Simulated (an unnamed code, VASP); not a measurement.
MnS: VASP beside the unnamed code

```xyz
2
Lattice="0.0000 2.6045 2.6045 2.6045 0.0000 2.6045 2.6045 2.6045 0.0000" Properties=species:S:1:pos:R:3 pbc="T T T"
Mn    0.0000    0.0000    0.0000
S     2.6045    2.6045    2.6045
```

Alike in both runs: task single point; functional PBE-based screened hybrid with a share of 0.35 of exact exchange and HFSCREEN = 0.2078699; k mesh 5 × 5 × 5; occupations fermi-dirac, width 0.05 eV; collinear spin.

|  | VASP | unnamed code |
| --- | --- | --- |
| version | VASP 6.6.1 | unnamed code |
| potentials or method | VASP PAW PBE potentials, release 64 (Mn_pv, S) | unnamed-code PAW |
| plane-wave cutoff (eV) | 400 | 420 |
| valence electrons in the cell | 19 | 21 |

VASP gave:

```
gap on the k mesh at the Fermi level (eV)                     : 1.92
least direct gap on the mesh (eV)                             : 4.42
pressure (GPa)                                                : 1.5
net moment per atom (μB)                                      : 2.50
size of the moment on the site where the two differ most (μB) : 4.59
```

Problem. Estimate the unnamed code's values.

Solution. gap on the k mesh at the Fermi level (eV): 1.91; least direct gap on the mesh (eV): 4.41; pressure (GPa): 2.1; net moment per atom (μB): 2.50; size of the moment on the site where the two differ most (μB): 4.55.

VASP's potentials were made for PBE, not for PBE-based screened hybrid. Site moments also hang on the region over which each program counts them. With one functional, cell and mesh, what is left measures potentials, basis and numerics. VASP's potentials hold 19 valence electrons a cell and the unnamed code's 21, so a difference there can come from the potentials and not from the codes.

Noted on the unnamed code's run: the magnetic or orbital state may not be the lowest; odd divisions of the mesh miss points on the zone boundary, where band edges often lie, so the gap on the mesh can be too wide.

How long it took:

|  | VASP | unnamed code |
| --- | --- | --- |
| wall time | not given | 24 s |
| run on | 1 core | 2 threads |
| processor | Intel Xeon Platinum 8488C (Sapphire Rapids) | Arm Neoverse V1 |
| launch command | `mpirun -np 1 vasp_std > vasp.out` | `dft run input.yaml --threads 2 --pin off --max-ram 5632MiB --backend cpu --events-out ev --progress --plain --runs-dir out` |

Each time is that of a single run on a host shared with other jobs, which can slow it. A run may also have computed things that aren't shown. The unnamed code was a development build. These times show the scale of the cost.
